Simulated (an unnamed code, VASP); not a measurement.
# Two plane-wave programs on Al

Contents of INCAR:

```
SYSTEM = Al
PREC = Accurate
ENCUT = 600
EDIFF = 1E-6
ISMEAR = -1
SIGMA = 0.05
LREAL = .False.
LASPH = .True.
NELM = 80
ALGO = Normal
ISIF = 3
LWAVE = .False.
LCHARG = .False.
GGA = RP
IVDW = 12
IBRION = 2
NSW = 60
EDIFFG = -0.01
```

File KPOINTS:

```
Automatic mesh
0
Gamma
  11 12 12
  0 0 0
```

POSCAR

```
Al
1.0
   -1.5759003900      1.6569236100      1.6579838500
    1.4794763400     -1.5976414500      1.5022776300
    1.6144548200      1.6361958800     -1.5987016800
Al
1
Direct
    0.0000000000      0.0000000000      0.0000000000
```

Contents of input.yaml:

```yaml
crystal:
  lattice:
    - [-1.57590039, 1.65692361, 1.65798385]
    - [1.47947634, -1.59764145, 1.50227763]
    - [1.61445482, 1.63619588, -1.59870168]
  atoms:
    - { symbol: Al, position: [0.0, 0.0, 0.0] }
hamiltonian:
  xc: rpbe
  pseudopotentials: { kind: paw }
  dispersion: d3bj
kpoints:
  mp_grid: { grid: [11, 12, 12] }
scf:
  occupations: { method: fermi_dirac, width: 0.05 }
output:
  forces: true
  stress: true
  eigenvalues: true
relax:
  f_tol: 0.01
  max_steps: 40
  cell: { stress_tol: 0.05 }
```

Change from the starting cell: cell sheared at random, sigma 0.03, atoms nudged by 0.01 Å.

Alike in both runs: task relaxation of cell and atoms; functional RPBE; dispersion D3(BJ); k mesh 11 × 12 × 12; occupations fermi-dirac, width 0.05 eV; no spin polarisation.

|  | VASP | unnamed code |
| --- | --- | --- |
| version | VASP 6.6.1 | unnamed code |
| potentials or method | VASP PAW PBE potentials, release 64 (Al) | unnamed-code PAW |
| plane-wave cutoff (eV) | 600 | 420 |
| valence electrons in the cell | 3 | 3 |

```csv
,VASP,unnamed code,unnamed code less VASP
"gap on the k mesh at the Fermi level, each at its own relaxed structure (eV)",none,none,-
relaxed volume (Å³/atom),13.45,13.49,+0.034
relaxed cell length with the largest relative difference (Å),2.678,2.681,+0.0031
```

VASP's potentials were made for PBE, not for RPBE. A gap of «none» marks a metal or a gap that the smearing closes.

Noted on VASP's run: the volume moved by over 15 %. Noted on the unnamed code's run: the volume moved by over 15 %; the plane-wave basis is chosen anew once the cell has moved, so the energies of steps on either side of that aren't comparable.

Time and hardware:

- unnamed code: 67 s of wall time on 2 threads of an Intel Xeon at 2.7 GHz, started by `dft run input.yaml --threads 2 --pin off --max-ram 5632MiB --backend cpu --events-out ev --progress --plain --runs-dir out`.

Each time is that of a single run on a shared host, so it is rough. The unnamed code's time covers its whole relaxation, of 16 steps. The unnamed code was a development build.
